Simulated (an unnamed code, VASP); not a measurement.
Zr2Si4GePd in VASP and in the unnamed code

```xyz
8
Lattice="7.2089 0.0000 0.0000 0.0000 7.2089 0.0000 0.0000 0.0000 5.1011" Properties=species:S:1:pos:R:3 pbc="T T T"
Zr    0.0000    0.0000    0.0000
Zr    3.6045    3.6045    2.5505
Si    6.1155    3.6045    2.5505
Si    1.0935    3.6045    2.5505
Si    3.6045    1.0935    2.5505
Si    3.6045    6.1155    2.5505
Ge    0.0000    0.0000    2.5505
Pd    3.6045    3.6045    0.0000
```

Alike in both runs: functional PBE; k mesh 3 × 3 × 4; occupations gaussian, width 0.2 eV; no spin polarisation.

The unnamed code relaxed the structure, and its values are those at the end. VASP's run is a single point on that final structure, the one shown.

|  | VASP | unnamed code |
| --- | --- | --- |
| version | VASP 6.6.1 | unnamed code |
| potentials or method | VASP PAW PBE potentials, release 64 (Zr_sv, Si, Ge_d, Pd) | scalar-relativistic, plane waves, PAW |
| plane-wave cutoff (eV) | 500 | 420 |
| valence electrons in the cell | 64 | 72 |

```csv
,VASP,unnamed code,unnamed code less VASP
gap on the k mesh at the Fermi level (eV),none,none,-
pressure (GPa),0.0,0.0,-0.01
rms of the force components (eV/Å),0.019,0.013,-0.0058
```

A gap of «none» marks a metal or a gap that the smearing closes. With one functional, cell and mesh, what is left measures potentials, basis and numerics. VASP's potentials hold 64 valence electrons a cell and the unnamed code's 72, so a difference there can come from the potentials and not from the codes.

Run times:

|  | VASP | unnamed code |
| --- | --- | --- |
| wall time | not given | 70 s |
| run on | 1 core | 1 thread |
| processor | Intel Xeon 6975P-C (Granite Rapids) | Intel Xeon Platinum 8488C (Sapphire Rapids) |
| launch command | `mpirun -np 1 vasp_std > vasp.out` | `dft run input.yaml --threads 1 --pin off --max-ram 2560MiB --backend cpu --events-out ev --progress --plain --runs-dir out` |

Each run was timed once on a shared host, so it is rough. The unnamed code's time covers its whole relaxation, of 13 steps. The unnamed code was a development build. These times show the scale of the cost.
